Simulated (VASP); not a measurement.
# P in VASP: further runs

P is run at these levels: PBE; tasks: single point.

All numbers are computed with VASP 6.6.1; they aren't measurements. Logs are shortened: lines on timing, memory, paths and dates and some standing lists are left out, and cuts for length are marked.

### 1 The cell of the first run

The typed cell holds 4 atoms: a = 3.494 Å, b = 3.494 Å, c = 4.962 Å, α = 90.00°, β = 90.00°, γ = 90.00°.

The cell was generated, and may not be a known phase.

### 2 Single point, PBE

The input, INCAR:

```
SYSTEM = P
PREC = Accurate ; ENCUT = 520
EDIFF = 1E-7 ; ISMEAR = 0
SIGMA = 0.1 ; LREAL = .False.
LASPH = .True. ; NELM = 60
ALGO = Normal ; ISIF = 2
LWAVE = .False. ; LCHARG = .False.
GGA = PE ; NBANDS = 18
```

The input, KPOINTS:

```
regular mesh
0
Gamma
  14 14 10
  0 0 0
```

The input, POSCAR:

```
P
1.0
    2.4708506403     -2.4709290748      0.0000000000
    2.4708506403      2.4709290748      0.0000000000
    0.0000000000      0.0000000000      4.9623555432
P
4
Direct
    0.7499999229      0.2500000771      0.0213173575
    0.7499999229      0.2500000771      0.4786826425
    0.2500000771      0.7499999229      0.9786826425
    0.2500000771      0.7499999229      0.5213173575
```

Potentials or basis: VASP PAW PBE potentials, release 64 (P).

Command:

```
$ cat potpaw_PBE.64/P/POTCAR > POTCAR
$ mpirun -np 1 vasp_std > vasp.out
```

OUTCAR:

```text
SYSTEM = P
   PREC = Accurate
   ENCUT = 520
   EDIFF = 1E-7
   ISMEAR = 0
   LREAL = .False.
   LASPH = .True.
   NELM = 60
   ISIF = 2
   GGA = PE

 ion  position               nearest neighbor table
   1  0.750  0.250  0.021-   2 2.27   3 2.48   3 2.48   3 2.48   3 2.48   2 2.69
   2  0.750  0.250  0.479-   1 2.27   4 2.48   4 2.48   4 2.48   4 2.48   1 2.69
   3  0.250  0.750  0.979-   4 2.27   1 2.48   1 2.48   1 2.48   1 2.48   4 2.69
   4  0.250  0.750  0.521-   3 2.27   2 2.48   2 2.48   2 2.48   2 2.48   3 2.69

  LATTYP: Found a base centered orthorhombic cell.
 ALAT       =     4.9417012806
 B/A-ratio  =     1.0000317439
 C/A-ratio  =     1.0041795854

  Lattice vectors:

 A1 = (   2.4708506403,  -2.4709290748,   0.0000000000)
 A2 = (   2.4708506403,   2.4709290748,   0.0000000000)
 A3 = (   0.0000000000,   0.0000000000,   4.9623555432)

Analysis of symmetry for initial positions (statically):
=====================================================================
 Subroutine PRICEL returns following result:

  LATTYP: Found a face centered orthorhombic cell.
 ALAT       =     4.9417012806
 B/A-ratio  =     1.0000320523
 C/A-ratio  =     1.0041795854

  Lattice vectors:

 A1 = (   0.0000000000,  -2.4709298368,  -2.4811777716)
 A2 = (   2.4708506403,  -0.0000007620,  -2.4811777716)
 A3 = (   2.4708506403,  -2.4709305989,   0.0000000000)

   2 primitive cells build up your supercell.

 Routine SETGRP: Setting up the symmetry group for a
 base centered orthorhombic supercell.

 Subroutine GETGRP returns: Found  8 space group operations
 (whereof  4 operations were pure point group operations)
 out of a pool of  8 trial point group operations.

The static configuration has the point symmetry C_2h.
 The point group associated with its full space group is D_2h.

Analysis of symmetry for dynamics (positions and initial velocities):
=====================================================================
 Subroutine PRICEL returns following result:

  LATTYP: Found a face centered orthorhombic cell.
 ALAT       =     4.9417012806
 B/A-ratio  =     1.0000320523
 C/A-ratio  =     1.0041795854

  Lattice vectors:

 A1 = (   0.0000000000,  -2.4709298368,  -2.4811777716)
 A2 = (   2.4708506403,  -0.0000007620,  -2.4811777716)
 A3 = (   2.4708506403,  -2.4709305989,   0.0000000000)

   2 primitive cells build up your supercell.

 Routine SETGRP: Setting up the symmetry group for a
 base centered orthorhombic supercell.

 Subroutine GETGRP returns: Found  8 space group operations
 (whereof  4 operations were pure point group operations)
 out of a pool of  8 trial point group operations.

The dynamic configuration has the point symmetry C_2h.
 The point group associated with its full space group is D_2h.

 Subroutine INISYM returns: Found  8 space group operations
 (whereof  4 operations are pure point group operations),
 and found     2 'primitive' translations

----------------------------------------------------------------------------------------

                                     Primitive cell

  volume of cell :      30.2967

  direct lattice vectors                    reciprocal lattice vectors
     0.000000000 -2.470929837 -2.481177772    -0.202359522 -0.202352974 -0.201517201
     2.470850640 -0.000000762 -2.481177772     0.202359522  0.202352974 -0.201517201
     2.470850640 -2.470930599  0.000000000     0.202359397 -0.202352974  0.201517201

  length of vectors
     3.501676369  3.501620485  3.494367026     0.350007549  0.350007549  0.350007477

  position of ions in fractional coordinates (direct lattice)
     0.728682334  0.228682951  0.771317049
     0.271317049  0.771317666  0.228682334

  ion indices of the primitive-cell ions
   primitive index   ion index
                 1           1
                 2           2

----------------------------------------------------------------------------------------

 KPOINTS: regular mesh

Automatic generation of k-mesh.
 Grid dimensions read from file:
 generate k-points for:   14   14   10

 Generating k-lattice:

  Cartesian coordinates                     Fractional coordinates (reciprocal lattice)
     0.014454247 -0.014453788  0.000000000     0.071428571  0.000000000  0.000000000
     0.014454247  0.014453788  0.000000000     0.000000000  0.071428571  0.000000000
     0.000000000  0.000000000  0.020151720     0.000000000  0.000000000  0.100000000

  Length of vectors
     0.020441068  0.020441068  0.020151720

  Shift w.r.t. Gamma in fractional coordinates (k-lattice)
     0.000000000  0.000000000  0.000000000

 Subroutine IBZKPT returns following result:
 ===========================================

 Found    342 irreducible k-points:

 Following reciprocal coordinates:
            Coordinates               Weight
  0.000000  0.000000  0.000000      1.000000
  0.071429  0.000000  0.000000      4.000000
  0.142857 -0.000000  0.000000      4.000000
  0.214286  0.000000  0.000000      4.000000
  0.285714  0.000000  0.000000      4.000000
  0.357143  0.000000  0.000000      4.000000
[... 16 lines left out ...]
  0.214286  0.142857  0.000000      4.000000
  0.285714  0.142857  0.000000      4.000000
 [... further k-points ...]
   k-points           NKPTS =    342   k-points in BZ     NKDIM =    342   number of bands    NBANDS=     18
   number of dos      NEDOS =    301   number of ions     NIONS =      4
   total plane-waves  NPLWV =  31360
   dimension x,y,z NGX =    28 NGY =   28 NGZ =   40
   dimension x,y,z NGXF=    56 NGYF=   56 NGZF=   80
   ions per type =               4
   NGX,Y,Z   is equivalent  to a cutoff of  13.32, 13.32, 13.40 a.u.
   NGXF,Y,Z  is equivalent  to a cutoff of  26.64, 26.64, 26.80 a.u.
 SYSTEM =  P
   PREC   = accura    normal or accurate (medium, high low for compatibility)
   ISTART =      0    job   : 0-new  1-cont  2-samecut
   ICHARG =      2    charge: 1-file 2-atom 10-const
   ISPIN  =      1    spin polarized calculation?
   LNONCOLLINEAR =      F non collinear calculations
   LSORBIT =      F    spin-orbit coupling
   LASPH  =      T    aspherical Exc in radial PAW
   ENCUT  =  520.0 eV  38.22 Ry    6.18 a.u.   6.50  6.50  9.23*2*pi/ulx,y,z
   NELM   =     60;   NELMIN=  2; NELMDL= -5     # of ELM steps
   EDIFF  = 0.1E-06   stopping-criterion for ELM
   LREAL  =      F    real-space projection
   EDIFFG = 0.1E-05   stopping-criterion for IOM
   NSW    =      0    number of steps for IOM
   IBRION =     -1    ionic relax: 0-MD 1-quasi-New 2-CG
   NFREE  =      0    steps in history (QN), initial steepest desc. (CG)
   ISIF   =      2    stress and relaxation
   ISYM   =      2    0-nonsym 1-usesym 2-fastsym
   POTIM  = 0.5000    time-step for ionic-motion
   TEBEG  =    0.0;   TEEND  =   0.0 temperature during run
   PSTRESS=    0.0 pullay stress
   NELECT =      20.0000    total number of electrons
   NUPDOWN=      -1.0000    fix difference up-down
   EMIN   =  10.00;   EMAX   =-10.00  energy-range for DOS
   EFERMI =   0.00;   METHOD = LEGACY
   ISMEAR =     0;   SIGMA  =   0.10  broadening in eV -4-tet -1-fermi 0-gaus
   EFERMI_NEDOS =   21; number of points for ismear=-14 and -15
   IALGO  =     38    algorithm
   IMIX   =      4    mixing-type and parameters
     AMIX     =   0.40;   BMIX     =  1.00
     AMIX_MAG =   1.60;   BMIX_MAG =  1.00
  volume/ion in A,a.u.               =      15.15       102.23
  Fermi-wavevector in a.u.,A,eV,Ry     =   1.131384  2.138005 17.415855  1.280029
  Thomas-Fermi vector in A             =   2.268083
   LORBIT       =      0    0 simple, 1 ext, 2 COOP (PROOUT), +10 PAW based schemes
   GGA     = PE    functional components
   LHFCALC =     F    Hartree Fock is set to
   AEXX    =    0.0000 exact exchange contribution
   IVDW    =     0    specifies the selected vdW correction
   LEPSILON=     F    determine dielectric tensor
   LRPA    =     F    only Hartree local field effects (RPA)
 non-spin polarized calculation
 Gauss-broadening in eV      SIGMA  =   0.10
  energy-cutoff  :      520.00
  volume of cell :       60.59
 maximum number of plane-waves:      1667
 NGX is ok and might be reduce to    28

 number of electron      19.9999997 magnetization

 Free energy of the ion-electron system (eV)
  ---------------------------------------------------
  ext. energy  EPLUGINS =         0.00000000
  ---------------------------------------------------
  free energy    TOTEN  =       -21.15415480 eV

  energy without entropy =      -21.14863761  energy(sigma->0) =      -21.15139620

 E-fermi :   9.3133     XC(G=0): -11.0858

 val. band max:        9.2950438713   @ k =  -0.1429   0.0714   0.2000
 cond. band min:       9.3339429060   @ k =   0.4286   0.0000   0.3000
 fundamental gap:      0.0388990347
 Fermi energy:         9.3132559320

 k-point     1 :       0.0000    0.0000    0.0000
  band No.  band energies     occupation
      1      -7.0711      2.00000
      2      -2.8472      2.00000
      3      -0.3347      2.00000
      4       2.5696      2.00000
      5       4.0243      2.00000
      6       4.0248      2.00000
[... 10 lines left out ...]
     17      15.2470      0.00000
     18      16.0333      0.00000

 k-point     2 :       0.0714    0.0000    0.0000
  band No.  band energies     occupation
      1      -7.0152      2.00000
      2      -2.7903      2.00000
      3      -0.3848      2.00000
      4       2.1896      2.00000
      5       4.0799      2.00000
      6       4.3912      2.00000
[... 10 lines left out ...]
     17      14.7430      0.00000
     18      15.8806      0.00000

 k-point     3 :       0.1429   -0.0000    0.0000
  band No.  band energies     occupation
      1      -6.8478      2.00000
      2      -2.6198      2.00000
      3      -0.6145      2.00000
      4       1.6474      2.00000
      5       4.2460      2.00000
      6       4.8096      2.00000
[... 412 lines left out ...]
 k-point    23 :       0.2143    0.1429    0.0000
  band No.  band energies     occupation
      1      -6.3511      2.00000
      2      -2.1119      2.00000
      3      -1.2618      2.00000
      4       1.6224      2.00000
      5       2.9199      2.00000
      6       3.6724      2.00000
[... 10 lines left out ...]
     17      15.8157      0.00000
     18      16.7877      0.00000

 k-point    24 :       0.2857    0.1429    0.0000
  band No.  band energies     occupation
      1      -5.9686      2.00000
      2      -1.9168      2.00000
      3      -1.7192      2.00000
      4       1.7267      2.00000
      5       2.7328      2.00000
      6       3.1386      2.00000
[... 10 lines left out ...]
     17      16.1275      0.00000
     18      16.3055      0.00000

 [... further k-points ...]

------------------------ aborting loop because EDIFF is reached ----------------------------------------

  FORCE on cell =-STRESS in cart. coord.  units (eV):
  Direction    XX          YY          ZZ          XY          YZ          ZX
  --------------------------------------------------------------------------------------
  -------------------------------------------------------------------------------------
  Total       -0.0788048     -0.0818161     -0.1426715      0.0000000      0.0000000      0.0000000
  in kB       -2.0837157     -2.1633398     -3.7724468      0.0000000      0.0000000      0.0000000
  external PRESSURE =      -2.6731674 kB  Pullay stress =       0.0000000 kB

 VOLUME and BASIS-vectors are now :
 -----------------------------------------------------------------------------
  energy-cutoff  :      520.00
  volume of cell :       60.59
      direct lattice vectors                 reciprocal lattice vectors
     2.470850640 -2.470929075  0.000000000     0.202359459 -0.202353036  0.000000000
     2.470850640  2.470929075  0.000000000     0.202359459  0.202353036  0.000000000
     0.000000000  0.000000000  4.962355543     0.000000000  0.000000000  0.201517201

 POSITION                                       TOTAL-FORCE (eV/Angst)
 -----------------------------------------------------------------------------------
      2.47085     -1.23546      0.10578        -0.000000     -0.000000      0.033969
      2.47085     -1.23546      2.37539         0.000000     -0.000000     -0.033969
      2.47085      1.23546      4.85657        -0.000000      0.000000     -0.033969
      2.47085      1.23546      2.58696         0.000000     -0.000000      0.033969
 -----------------------------------------------------------------------------------
    total drift:                               -0.000000      0.000228     -0.000020

  FREE ENERGIE OF THE ION-ELECTRON SYSTEM (eV)
  ---------------------------------------------------
  free  energy   TOTEN  =       -21.1541547965 eV

  energy  without entropy=      -21.1486376078  energy(sigma->0) =      -21.15139620
```

It took 7.5 min on 1 thread of Oxide Virtual Turin-like, shared host; peak memory 0.33 GiB.

Results:

```yaml
Free_energy: -21.1542 eV
Pressure: -0.3 GPa
Largest_force: 0.034 eV/Å
Band_gap_on_the_k_mesh: zero (bands 10 and 11 overlap by 0.98 eV)
```

Forces on the atoms (eV/Å):
```
P    0.000  0.000  0.034
P    0.000  0.000 -0.034
P    0.000  0.000 -0.034
P    0.000  0.000  0.034
```

Levels at points of the mesh, in eV from the Fermi level:
| k point | band 7 | band 8 | band 9 | band 10 | band 11 | band 12 | band 13 | band 14 |
| --- | --- | --- | --- | --- | --- | --- | --- | --- |
| (0.00, 0.00, 0.00) | -2.68 | -2.27 | -2.26 | -2.26 | 1.03 | 3.24 | 3.24 | 4.65 |
| (0.50, 0.00, 0.00) | -2.59 | -2.59 | -1.05 | -1.05 | 0.37 | 0.37 | 2.99 | 2.99 |
| (0.50, 0.50, 0.00) | -5.31 | -5.31 | -5.23 | -5.23 | 0.63 | 0.63 | 7.42 | 7.42 |
| (0.00, 0.00, 0.50) | -4.16 | -4.16 | -3.01 | -3.01 | 2.33 | 2.33 | 4.06 | 4.06 |
| (0.50, 0.00, 0.50) | -1.81 | -1.81 | -1.08 | -1.08 | -0.32 | -0.32 | 0.69 | 0.69 |
| (0.50, 0.50, 0.50) | -7.33 | -7.33 | -0.92 | -0.92 | 1.39 | 1.39 | 5.35 | 5.35 |

### 3 Single point, PBE

The input, INCAR:

```
ALGO = Normal
EDIFF = 1E-6
ENCUT = 520
GGA = PE
ISIF = 2
ISMEAR = 0
LASPH = T
LCHARG = T
LELF = T
LREAL = F
LVHAR = T
LWAVE = F
NBANDS = 18
NELM = 100
PREC = Accurate
SIGMA = 0.1
```

The input, KPOINTS:

```
k-points
0
Gamma
  14 14 10
```

The input, POSCAR:

```
P
1.0
    2.4708506403     -2.4709290748      0.0000000000
    2.4708506403      2.4709290748      0.0000000000
    0.0000000000      0.0000000000      4.9623555432
P
4
Direct
    0.7500000000      0.2500000000      0.0213173575
    0.7500000000      0.2500000000      0.4786826425
    0.2500000000      0.7500000000      0.9786826425
    0.2500000000      0.7500000000      0.5213173575
```

Potentials or basis: VASP PAW PBE potentials, release 64 (P).

Command:

```
$ cat potpaw_PBE.64/P/POTCAR > POTCAR
$ mpirun -np 1 vasp_std > vasp.out
```

Run time: 5.9 min. Hardware: 1 thread of Oxide Virtual Turin-like, shared host; peak memory 0.33 GiB.

It converged, with:

```
Free energy            : -21.1542 eV
Pressure               : -0.3 GPa
Largest force          : 0.034 eV/Å
Band gap on the k mesh : zero (bands 10 and 11 overlap by 0.98 eV)
```

Forces on the atoms (eV/Å):
```
P    0.000  0.000  0.034
P    0.000  0.000 -0.034
P    0.000  0.000 -0.034
P    0.000  0.000  0.034
```

Stress tensor (GPa, compression positive):
```
-0.20  0.00  0.00
 0.00 -0.21  0.00
 0.00  0.00 -0.38
```

Levels at points of the mesh, in eV from the Fermi level:
| k point | band 6 | band 7 | band 8 | band 9 | band 10 | band 11 | band 12 | band 13 | band 14 | band 15 |
| --- | --- | --- | --- | --- | --- | --- | --- | --- | --- | --- |
| (0.00, 0.00, 0.00) | -5.29 | -2.68 | -2.27 | -2.26 | -2.26 | 1.03 | 3.24 | 3.24 | 4.65 | 4.70 |
| (0.50, 0.00, 0.00) | -6.40 | -2.59 | -2.59 | -1.05 | -1.05 | 0.37 | 0.37 | 2.99 | 2.99 | 6.18 |
| (0.50, 0.50, 0.00) | -7.70 | -5.31 | -5.31 | -5.23 | -5.23 | 0.63 | 0.63 | 7.42 | 7.42 | 7.64 |
| (0.00, 0.00, 0.50) | -4.16 | -4.16 | -4.16 | -3.01 | -3.01 | 2.33 | 2.33 | 4.06 | 4.06 | 5.41 |
| (0.50, 0.00, 0.50) | -2.60 | -1.81 | -1.81 | -1.08 | -1.08 | -0.32 | -0.32 | 0.69 | 0.69 | 1.44 |
| (0.50, 0.50, 0.50) | -7.33 | -7.33 | -7.33 | -0.92 | -0.92 | 1.39 | 1.39 | 5.35 | 5.35 | 5.35 |

The gap in the log of VASP goes by the Fermi energy; the results here count the filled bands.